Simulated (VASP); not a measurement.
# ZrTi2B3 (Amm2) in VASP: single point with PBE

Aim: the single point of ZrTi2B3 with PBE.

Everything below comes from runs of VASP 6.6.1. Logs are shortened: lines on timing, memory, paths and dates and some standing lists are left out, and cuts for length are marked.

### 1 The cell of the first run

Symmetry: Amm2, No. 38, orthorhombic system. Conventional cell: a = 3.637 Å, b = 4.651 Å, c = 8.864 Å, α = 90.00°, β = 90.00°, γ = 90.00°. Zr (site symmetry mm2) has 6 B at 2.45 to 2.58 Å and 6 Ti at 3.04 to 3.11 Å within 3.2 Å. Within 2.8 Å of Ti (site symmetry mm2) lie 6 B at 2.15 to 2.32 Å and 2 Ti at 2.75 Å. Within 3.2 Å of Ti (site symmetry mm2) lie 6 B at 2.36 to 2.57 Å and 3 Ti at 2.75 to 2.96 Å and 4 Zr at 3.11 Å. Within 2.6 Å of B (site symmetry m) lie 2 B at 1.82 to 2.01 Å and 4 Ti at 2.32 to 2.36 Å and 2 Zr at 2.45 to 2.58 Å. B (site symmetry mm2) has 2 B at 2.01 Å and 4 Ti at 2.15 to 2.57 Å and 2 Zr at 2.48 Å within 2.7 Å.

### 2 Single point, PBE

File POSCAR:

```
ZrTi2B3
1.0
    3.6367701568      0.0000000000      0.0000000000
    0.0000000000      2.3252602572      4.4318046500
    0.0000000000     -2.3252602572      4.4318046500
Zr Ti B
1 2 3
Direct
    0.5000000000      0.9624742300      0.9624742300
    0.0000000000      0.6873782836      0.6873782836
    0.0000000000      0.3534680780      0.3534680780
    0.5000000000      0.0239252189      0.4146606695
    0.5000000000      0.5584602141      0.5584602141
    0.5000000000      0.4146606695      0.0239252189
```

File INCAR.step1:

```
SYSTEM = ZrTi2B3
PREC = Accurate ; ENCUT = 420
EDIFF = 1E-6 ; ISMEAR = 0
SIGMA = 0.1 ; LREAL = .FALSE.
LASPH = .TRUE. ; NELM = 120
ALGO = Normal ; ISIF = 2
LWAVE = .FALSE. ; LCHARG = .TRUE.
LMAXMIX = 4 ; GGA = PE
NBANDS = 32 ; GGA_COMPAT = .FALSE.
NEDOS = 2001 ; LORBIT = 11
```

File KPOINTS.step1:

```
Automatic mesh
0
G
  8 8 8
  0 0 0
```

File INCAR.step2:

```
SYSTEM = ZrTi2B3
PREC = Accurate ; ENCUT = 420
EDIFF = 1E-6 ; ISMEAR = -5
SIGMA = 0.1 ; LREAL = .FALSE.
LASPH = .TRUE. ; NELM = 120
ALGO = Normal ; ISIF = 2
LWAVE = .FALSE. ; LCHARG = .FALSE.
LMAXMIX = 4 ; GGA = PE
LORBIT = 11 ; NBANDS = 32
NEDOS = 1001 ; ICHARG = 11
GGA_COMPAT = .FALSE.
```

File KPOINTS.step2:

```
Automatic mesh
0
G
  12 12 12
  0 0 0
```

Potentials or basis: VASP PAW PBE potentials, release 64 (Zr_sv, Ti_sv, B).

Launch:

```bash
cat potpaw_PBE.64/Zr_sv/POTCAR potpaw_PBE.64/Ti_sv/POTCAR potpaw_PBE.64/B/POTCAR > POTCAR
cp INCAR.step1 INCAR
cp KPOINTS.step1 KPOINTS
mpirun -np 1 vasp_std > vasp.out
cp INCAR.step2 INCAR
cp KPOINTS.step2 KPOINTS
mpirun -np 1 vasp_std > vasp.out
```

OUTCAR:

```text
SYSTEM = ZrTi2B3
   PREC = Accurate
   ENCUT = 420
   EDIFF = 1E-6
   ISMEAR = -5
   LREAL = .FALSE.
   LASPH = .TRUE.
   NELM = 120
   ISIF = 2
   GGA = PE
   LORBIT = 11
   ICHARG = 11

 ion  position               nearest neighbor table
   1  0.500  0.962  0.962-   4 2.45   6 2.45   5 2.48   5 2.48   4 2.58   6 2.58   2 3.04   2 3.04
                             3 3.11   3 3.11   3 3.11   3 3.11
   2  0.000  0.687  0.687-   5 2.15   5 2.15   6 2.32   4 2.32   4 2.32   6 2.32   3 2.75   3 2.75
                             1 3.04   1 3.04
   3  0.000  0.353  0.353-   4 2.36   6 2.36   4 2.36   6 2.36   2 2.75   2 2.75   1 3.11   1 3.11
                             1 3.11   1 3.11
   4  0.500  0.024  0.415-   6 1.82   5 2.01   2 2.32   2 2.32   3 2.36   3 2.36   1 2.45   1 2.58

   5  0.500  0.558  0.558-   4 2.01   6 2.01   2 2.15   2 2.15   1 2.48   1 2.48
   6  0.500  0.415  0.024-   4 1.82   5 2.01   2 2.32   2 2.32   3 2.36   3 2.36   1 2.45   1 2.58

  LATTYP: Found a base centered orthorhombic cell.
 ALAT       =     4.6505205144
 B/A-ratio  =     1.9059391895
 C/A-ratio  =     0.7820135715

  Lattice vectors:

 A1 = (   0.0000000000,   2.3252602572,  -4.4318046500)
 A2 = (   0.0000000000,   2.3252602572,   4.4318046500)
 A3 = (   3.6367701568,   0.0000000000,   0.0000000000)

Analysis of symmetry for initial positions (statically):
=====================================================================
 Subroutine PRICEL returns:
 Original cell was already a primitive cell.

 Routine SETGRP: Setting up the symmetry group for a
 base centered orthorhombic supercell.

 Subroutine GETGRP returns: Found  4 space group operations
 (whereof  4 operations were pure point group operations)
 out of a pool of  8 trial point group operations.

The static configuration has the point symmetry C_2v.

Analysis of symmetry for dynamics (positions and initial velocities):
=====================================================================
 Subroutine PRICEL returns:
 Original cell was already a primitive cell.

 Routine SETGRP: Setting up the symmetry group for a
 base centered orthorhombic supercell.

 Subroutine GETGRP returns: Found  4 space group operations
 (whereof  4 operations were pure point group operations)
 out of a pool of  8 trial point group operations.

The dynamic configuration has the point symmetry C_2v.

 Subroutine INISYM returns: Found  4 space group operations
 (whereof  4 operations are pure point group operations),
 and found     1 'primitive' translations

----------------------------------------------------------------------------------------

[... 112 lines left out ...]
   PSTRESS=    0.0 pullay stress
   NELECT =      45.0000    total number of electrons
   NUPDOWN=      -1.0000    fix difference up-down
   EMIN   =  10.00;   EMAX   =-10.00  energy-range for DOS
   EFERMI =   0.00;   METHOD = LEGACY
   ISMEAR =    -5;   SIGMA  =   0.10  broadening in eV -4-tet -1-fermi 0-gaus
   EFERMI_NEDOS =   21; number of points for ismear=-14 and -15
   IALGO  =     38    algorithm
   IMIX   =      4    mixing-type and parameters
     AMIX     =   0.40;   BMIX     =  1.00
     AMIX_MAG =   1.60;   BMIX_MAG =  1.00
  volume/ion in A,a.u.               =      12.49        84.30
  Fermi-wavevector in a.u.,A,eV,Ry     =   1.381061  2.609828 25.950809  1.907331
  Thomas-Fermi vector in A             =   2.505881
   LORBIT       =     11    0 simple, 1 ext, 2 COOP (PROOUT), +10 PAW based schemes
   GGA     = PE    functional components
   LHFCALC =     F    Hartree Fock is set to
   AEXX    =    0.0000 exact exchange contribution
   IVDW    =     0    specifies the selected vdW correction
   LEPSILON=     F    determine dielectric tensor
   LRPA    =     F    only Hartree local field effects (RPA)
 non-spin polarized calculation
 Fermi weights with tetrahedron method with Bloechl corrections
  energy-cutoff  :      420.00
  volume of cell :       74.95
 maximum number of plane-waves:      1492

 number of electron      44.9999985 magnetization

 Free energy of the ion-electron system (eV)
  ---------------------------------------------------
  ext. energy  EPLUGINS =         0.00000000
  ---------------------------------------------------
  free energy    TOTEN  =       -46.97676467 eV

  energy without entropy =      -46.97676467  energy(sigma->0) =      -46.97676467

 E-fermi :   8.1623     XC(G=0): -11.7577

 val. band max:        8.1772075512   @ k =   0.5000   0.4167   0.0833
 cond. band min:       8.1629955979   @ k =   0.4167  -0.4167   0.0833
 fundamental gap:     -0.0142119533
 Fermi energy:         8.1623180322

 k-point     1 :       0.0000    0.0000    0.0000
  band No.  band energies     occupation
      1     -48.2425      2.00000
      2     -48.0138      2.00000
      3     -40.2645      2.00000
      4     -24.6203      2.00000
      5     -24.5809      2.00000
      6     -24.5234      2.00000
[... 829 lines left out ...]
     31      12.0874      0.00000
     32      12.4129      0.00000

 [... further k-points ...]
[... 5 lines left out ...]
  --------------------------------------------------------------------------------------
  -------------------------------------------------------------------------------------
  Total       -0.1127282     -0.1174889     -0.1323649      0.0000000      0.0000000      0.0000000
  in kB       -2.4096006     -2.5113630     -2.8293426      0.0000000      0.0000000      0.0000000
  external PRESSURE =      -2.5834354 kB  Pullay stress =       0.0000000 kB

 VOLUME and BASIS-vectors are now :
 -----------------------------------------------------------------------------
  energy-cutoff  :      420.00
  volume of cell :       74.95
      direct lattice vectors                 reciprocal lattice vectors
     3.636770157  0.000000000  0.000000000     0.274969260  0.000000000  0.000000000
     0.000000000  2.325260257  4.431804650     0.000000000  0.215029693  0.112820857
     0.000000000 -2.325260257  4.431804650     0.000000000 -0.215029693  0.112820857

 POSITION                                       TOTAL-FORCE (eV/Angst)
 -----------------------------------------------------------------------------------
      1.81839      0.00000      8.53100         0.000000      0.000000      0.000114
      0.00000      0.00000      6.09265         0.000000      0.000000      0.005261
      0.00000      0.00000      3.13300         0.000000      0.000000     -0.004688
      1.81839     -0.90856      1.94373         0.000000     -0.006113     -0.002671
      1.81839      0.00000      4.94997         0.000000      0.000000      0.004655
      1.81839      0.90856      1.94373         0.000000      0.006113     -0.002671
 -----------------------------------------------------------------------------------
    total drift:                                0.000000     -0.000000      0.001031

  FREE ENERGIE OF THE ION-ELECTRON SYSTEM (eV)
  ---------------------------------------------------
  free  energy   TOTEN  =       -46.9767646652 eV

  energy  without entropy=      -46.9767646652  energy(sigma->0) =      -46.97676467

 total charge

# of ion       s       p       d       tot
------------------------------------------
    1        2.182   6.005   1.606   9.793
    2        2.229   6.228   1.989  10.447
    3        2.206   6.181   1.893  10.281
    4        0.699   1.149   0.000   1.848
    5        0.712   1.132   0.000   1.844
    6        0.699   1.149   0.000   1.848
--------------------------------------------------
tot          8.727  21.844   5.488  36.059
```

It took 15 min on 1 thread of Oxide Virtual Turin-like, shared host; peak memory 0.51 GiB.

What came out:

```yaml
Valence_electrons_inside_the_program's_atomic_spheres: Zr 9.79; Ti 10.45, 10.28; B 1.85, 1.84 (each value once)
```

Caveat: an odd number of electrons without spin polarisation forces a metal; a magnetic or distorted state may lie lower.
